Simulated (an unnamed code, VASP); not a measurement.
# TePtS: VASP beside the unnamed code

The input POSCAR:

```
TePtS
1.0
    3.7733890957      0.0000000000      0.0000000000
   -1.8866945479      3.2678508152      0.0000000000
    0.0000000000      0.0000000000     30.1057745008
Pt S Te
1 1 1
Direct
    0.0000000000      0.0000000000      0.3015163018
    0.3333333333      0.6666666667      0.3415035443
    0.6666666667      0.3333333333      0.2538180678
```

The input INCAR.step1:

```
SYSTEM = TePtS
PREC = Accurate
ENCUT = 520
EDIFF = 1E-5
ISMEAR = 0
SIGMA = 0.01
LREAL = .FALSE.
LASPH = .TRUE.
NELM = 80
ALGO = Normal
ISIF = 2
LWAVE = .TRUE.
LDIPOL = .TRUE.
IDIPOL = 3
DIPOL = 0.5 0.5 0.299
GGA = PE
NBANDS = 18
```

File INCAR.step2:

```
SYSTEM = TePtS
PREC = Accurate
ENCUT = 520
EDIFF = 1E-6
ISMEAR = 0
SIGMA = 0.01
LREAL = .FALSE.
LASPH = .TRUE.
NELM = 80
ALGO = Normal
ISIF = 2
LWAVE = .FALSE.
LCHARG = .TRUE.
LDIPOL = .TRUE.
IDIPOL = 3
DIPOL = 0.5 0.5 0.299
METAGGA = R2SCAN
LHFCALC = .TRUE.
AEXX = 0.25
LMIXTAU = .TRUE.
PRECFOCK = Normal
LELF = .TRUE.
LVHAR = .TRUE.
LVACPOTAV = .TRUE.
ISTART = 1
NBANDS = 18
```

File KPOINTS:

```
Automatic mesh
0
G
  6 6 1
  0 0 0
```

Input for the unnamed code:

```yaml
crystal:
  lattice:
    - [3.7733890957, 0.0, 0.0]
    - [-1.8866945479, 3.2678508152, 0.0]
    - [0.0, 0.0, 30.1057745008]
  atoms:
    - { symbol: Pt, position: [0.0, 0.0, 0.3015163018] }
    - { symbol: S, position: [0.3333333333, 0.6666666667, 0.3415035443] }
    - { symbol: Te, position: [0.6666666667, 0.3333333333, 0.2538180678] }
  periodic: [true, true, false]
kpoints:
  mp_grid: { grid: [6, 6, 1] }
  band_path:
    path:
      - [0.0, 0.0, 0.0]
      - [0.5, 0.0, 0.0]
      - [0.3333333333, 0.3333333333, 0.0]
      - [-0.125, 0.25, 0.0]
      - [0.2, 0.0, 0.0]
    npoints: 1
hamiltonian:
  xc: r2scan0
scf:
  occupations: { method: fixed }
  n_extra_bands: 4
output:
  forces: true
  stress: true
  eigenvalues: true
  write_density: true
  write_potential: true
  elf: true
  volumetric_format: npy
```

Alike in both runs: task single point; functional r2SCAN0; k mesh 6 × 6 × 1; no spin polarisation.

|  | VASP | unnamed code |
| --- | --- | --- |
| version | VASP 6.6.1 | unnamed code |
| potentials or method | VASP PAW PBE potentials, release 64 (Pt, S, Te) | plane waves, PAW |
| plane-wave cutoff (eV) | 520 | 500 |
| occupations | gaussian, width 0.01 eV | fixed |
| valence electrons in the cell | 22 | 40 |

```tsv
	VASP	unnamed code	unnamed code less VASP
gap on the k mesh at the Fermi level (eV)	2.25	2.24	-0.014
rms of the force components (eV/Å)	0.193	0.175	-0.0184
```

VASP's potentials were made for PBE, not for r2SCAN0. Atom by atom the forces differ by 0.018 eV/Å (rms over components). VASP's potentials hold 22 valence electrons a cell and the unnamed code's 40, so a difference there can come from the potentials and not from the codes. The unnamed code's warnings: stress exchange threshold loose, stress scf threshold loose, xc potential rough in thin density.

Spin-orbit coupling is off throughout.

Run times:

|  | VASP | unnamed code |
| --- | --- | --- |
| wall time | not given | 143 s |
| run on | 1 core | 4 threads |
| processor | Intel Xeon Platinum 8259CL (Skylake/Cascade Lake) | Intel Xeon Platinum 8581C (Emerald Rapids) |
| launch command | `mpirun -np 1 vasp_std > vasp.out` | `dft run input.yaml --threads 4 --pin off --max-ram 5529MiB --backend cpu --events-out ev --progress --plain --runs-dir out` |

Each time is that of a single run on a host shared with other jobs, which can slow it. A run may also have computed things that aren't shown. The unnamed code was a development build.
